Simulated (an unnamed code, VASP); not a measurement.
**Two plane-wave programs on Ga4AsP3**

```
CELL_PARAMETERS angstrom
5.56017 0.00000 0.00000
0.00000 5.56017 0.00000
0.00000 0.00000 5.56017
ATOMIC_POSITIONS crystal
Ga 0.74586 0.74586 0.74586
Ga 0.74586 0.25414 0.25414
Ga 0.25414 0.74586 0.25414
Ga 0.25414 0.25414 0.74586
P 0.50000 0.50000 0.00000
P 0.50000 0.00000 0.50000
P 0.00000 0.50000 0.50000
As 0.00000 0.00000 0.00000
```

Alike in both runs: functional PBE; k mesh 4 × 4 × 4; occupations gaussian, width 0.1 eV; no spin polarisation.

The unnamed code relaxed the structure, and its values are those at the end. VASP's run is a single point on that final structure, the one shown.

|  | VASP | unnamed code |
| --- | --- | --- |
| version | VASP 6.6.1 | unnamed code |
| potentials or method | VASP PAW PBE potentials, release 64 (Ga_d, P, As) | scalar-relativistic, plane waves, PAW |
| plane-wave cutoff (eV) | 520 | 420 |
| valence electrons in the cell | 72 | 82 |

The unnamed code gave:

- gap on the k mesh at the Fermi level (eV): 1.19
- least direct gap on the mesh (eV): 1.19
- pressure (GPa): 0.2
- rms of the force components (eV/Å): 0.017

What did VASP give for the same quantities?

gap on the k mesh at the Fermi level (eV): 1.18; least direct gap on the mesh (eV): 1.18; pressure (GPa): 0.2; rms of the force components (eV/Å): 0.023.

With one functional, cell and mesh, what is left measures potentials, basis and numerics. VASP's potentials hold 72 valence electrons a cell and the unnamed code's 82, so a difference there can come from the potentials and not from the codes.

How long it took:

|  | unnamed code | VASP |
| --- | --- | --- |
| wall time | 17 s | not given |
| run on | 1 thread | 1 core |
| processor | Intel Xeon 6975P-C (Granite Rapids) | virtual AMD Turin |
| launch command | `dft run input.yaml --threads 1 --pin off --max-ram 2560MiB --backend cpu --events-out ev --progress --plain --runs-dir out` | `mpirun -np 1 vasp_std > vasp.out` |

Each time is that of a single run on a host shared with other jobs, which can slow it. The unnamed code's time covers its whole relaxation, of 4 steps. The unnamed code was a development build.
